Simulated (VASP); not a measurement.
# LaCuTe2: single point with PBEsol

LaCuTe2:

```
Cu La Te
1.0
     2.21771    1.28040    6.68874
    -2.21771    1.28040    6.68874
     0.00000   -2.56080    6.68874
Cu La Te
1 1 2
Cartesian
  2.1010 1.0397 6.6513
  -0.0454 0.0028 9.9692
  -0.0693 0.1491 5.0881
  0.0878 -0.2000 14.6945
```

```yaml
Program: VASP 6.6.1
Task: single point
Functional: PBEsol
Potentials_or_basis: VASP PAW PBE potentials, release 64 (Cu, La, Te)
Cutoff: 520 eV
k_mesh: 4 × 4 × 4
Occupations: fermi-dirac, width 0.19 eV
Spin: no spin polarisation
```

* Pressure: -0.5 GPa
* Largest force: 0.764 eV/Å
* Band gap on the k mesh: 0.60 eV (least direct gap 1.25 eV)

Forces on the atoms (eV/Å):
```
Cu  -0.029 -0.278  0.127
La   0.051  0.153 -0.343
Te   0.136 -0.585  0.451
Te  -0.158  0.710 -0.236
```

Stress tensor (GPa, compression positive):
```
-2.88  0.90  0.89
 0.90  1.76 -2.99
 0.89 -2.99 -0.25
```

Levels at points of the mesh, in eV from the valence-band top:
| k point | band 13 | band 14 | band 15 | band 16 | band 17 | band 18 | band 19 | band 20 | band 21 | band 22 |
| --- | --- | --- | --- | --- | --- | --- | --- | --- | --- | --- |
| (0.00, 0.00, 0.00) | -1.23 | -1.11 | -0.78 | -0.47 | -0.11 | 1.57 | 1.74 | 1.98 | 2.00 | 2.26 |
| (0.50, 0.00, 0.00) | -1.75 | -1.69 | -1.62 | -0.38 | -0.09 | 1.24 | 2.13 | 2.20 | 2.25 | 2.29 |
| (0.00, 0.50, 0.00) | -1.75 | -1.72 | -1.66 | -0.33 | -0.16 | 1.43 | 2.14 | 2.18 | 2.26 | 2.30 |
| (0.00, 0.00, 0.50) | -1.72 | -1.71 | -1.63 | -0.46 | -0.09 | 1.21 | 1.99 | 2.21 | 2.23 | 2.31 |
| (0.50, 0.50, 0.00) | -1.72 | -1.63 | -1.17 | -0.70 | -0.65 | 0.60 | 1.52 | 1.96 | 2.17 | 2.31 |
| (0.50, 0.00, 0.50) | -1.76 | -1.64 | -1.41 | -1.03 | -0.61 | 0.78 | 1.58 | 2.06 | 2.17 | 2.32 |
| (0.00, 0.50, 0.50) | -1.75 | -1.63 | -1.20 | -0.88 | -0.55 | 0.75 | 1.52 | 2.02 | 2.17 | 2.31 |
| (0.50, 0.50, 0.50) | -1.69 | -1.63 | -1.52 | -0.28 | 0.00 | 1.43 | 1.74 | 1.97 | 2.04 | 2.29 |

Run time: 12 min on 1 thread of Intel(R) Xeon(R) Platinum 8259CL CPU @ 2.50GHz (Skylake/Cascade Lake), on a shared host, peak memory 0.49 GiB.

Caveat: the atoms stand as in a frame of molecular dynamics; the PAW data sets were made with another functional, which shifts forces and pressure a little; spin-orbit coupling is left out, which moves the levels of the heavy elements. A k mesh can miss the band edges.
